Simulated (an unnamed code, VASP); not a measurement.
# Two plane-wave programs on CO

```
C O
1.0
     3.39223    0.00000    0.00000
     0.00000    3.39223    0.00000
     0.00000    0.00000    4.28637
C O
2 2
Cartesian
  0.0000 1.6961 1.0077
  1.6961 0.0000 3.2786
  0.0000 0.0000 0.0000
  1.6961 1.6961 0.0000
```

Alike in both runs: task single point; functional PBE; k mesh 6 × 6 × 4; occupations gaussian, width 0.1 eV; collinear spin.

|  | VASP | unnamed code |
| --- | --- | --- |
| version | VASP 6.6.1 | unnamed code |
| potentials or method | VASP PAW PBE potentials, release 64 (C, O) | scalar-relativistic, plane waves, PAW |
| plane-wave cutoff (eV) | 600 | 420 |
| valence electrons in the cell | 20 | 20 |

|  | VASP | unnamed code | unnamed code less VASP |
| --- | --- | --- | --- |
| gap on the k mesh at the Fermi level (eV) | none | none | - |
| pressure (GPa) | -22.0 | -21.8 | +0.16 |
| traceless stress, the component that is largest in VASP (GPa) | 1.45 | 1.48 | +0.034 |
| rms of the force components (eV/Å) | 1.271 | 1.276 | +0.0051 |
| net moment per atom (μB) | 0.00 | 0.00 | 0.000 |

Atom by atom the forces differ by 0.005 eV/Å (rms over components). A gap of «none» marks a metal or a gap that the smearing closes. The unnamed code's warnings: seeded moment not kept.

The k mesh is coarse, so the values compare programs but aren't converged.

How long it took:

- unnamed code: 6.3 s of wall time on 1 thread of an Arm Neoverse V1, started by `dft run input.yaml --threads 1 --pin off --max-ram 2560MiB --backend cpu --events-out ev --progress --plain --runs-dir out`.

Each time is that of a single run on a shared host, so it is rough. A time includes anything else that the run computed. The unnamed code was a development build.
